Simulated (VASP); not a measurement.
InAs, 4 atoms in the cell. The cell holds a slab with vacuum, 4 atoms: a = 4.335 Å, b = 4.335 Å, c = 18.839 Å, α = 90.00°, β = 90.00°, γ = 120.00°.  This cell differs from its parent crystal: layers slid over each other.

| Item | Value |
| --- | --- |
| Program | VASP 6.6.1 |
| Task | single point |
| Functional | PBE |
| Dispersion | D3(BJ) |
| Potentials or basis | VASP PAW PBE potentials, release 64 (In_d, As) |
| Cutoff | 400 eV |
| k mesh | 6 × 6 × 1 |
| Occupations | gaussian, width 0.05 eV |
| Spin | no spin polarisation |
| Dipole correction | yes |
| Further INCAR settings | ALGO = Normal; EDIFF = 1e-06; NBANDS = 26; NELMDL = -8 |

Potentials or basis: VASP PAW PBE potentials, release 64 (In_d, As).

Launch:

```sh
$ cat potpaw_PBE.64/In_d/POTCAR potpaw_PBE.64/As/POTCAR > POTCAR
$ mpirun -np 1 vasp_std > vasp.out
```

Hardware: 1 thread of Intel Xeon 8481C (shared host).

Problem. Estimate the wall time of this run.

Solution. Wall time 100 s on 1 thread of Intel Xeon 8481C, with other jobs on the host, peak memory 0.34 GiB. Counts: scf iterations 25, k points 13.
